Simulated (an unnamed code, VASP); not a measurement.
Two plane-wave programs on Al3InN4

```
In Al N
1.0
     1.59977    2.77088    0.00000
    -0.01253    0.00723    5.19349
     4.84059   -2.79472   -0.01565
In Al N
1 3 4
Direct
  0.50000 0.00206 0.83679
  0.00000 0.99815 0.33319
  0.50000 0.50010 0.17347
  0.00000 0.50317 0.65929
  0.50000 0.41656 0.83525
  0.00000 0.37060 0.33165
  0.50000 0.86831 0.19384
  0.00000 0.86105 0.63652
```

Alike in both runs: functional PBEsol; k mesh 8 × 6 × 6; no spin polarisation.

The unnamed code relaxed the structure, and its values are those at the end. VASP's run is a single point on that final structure, the one shown.

|  | VASP | unnamed code |
| --- | --- | --- |
| version | VASP 6.6.1 | unnamed code |
| potentials or method | VASP PAW PBE potentials, release 64 (In_d, Al, N), cutoff 520 eV | scalar-relativistic, plane waves, PAW |
| occupations | gaussian, width 0.01 eV | fixed |
| valence electrons in the cell | 42 | 42 |

|  | VASP | unnamed code | unnamed code less VASP |
| --- | --- | --- | --- |
| gap on the k mesh at the Fermi level (eV) | 2.08 | 2.08 | +0.004 |
| least direct gap on the mesh (eV) | 2.08 | 2.08 | +0.004 |
| pressure (GPa) | 0.0 | 0.0 | -0.03 |
| rms of the force components (eV/Å) | 0.005 | 0.000 | -0.0046 |

VASP's potentials were made for PBE, not for PBEsol.

Cost of the runs:

- unnamed code: 43 s of wall time on 2 threads of an Intel Xeon Platinum 8488C (Sapphire Rapids), started by `dft run input.yaml --threads 2 --pin off --max-ram 5120MiB --backend cpu --events-out ev --progress --plain --runs-dir out`.

Each run was timed once on a host shared with other jobs, which can slow it. The unnamed code's time covers its whole relaxation, of 4 steps. The unnamed code was a development build. These times show the scale of the cost.
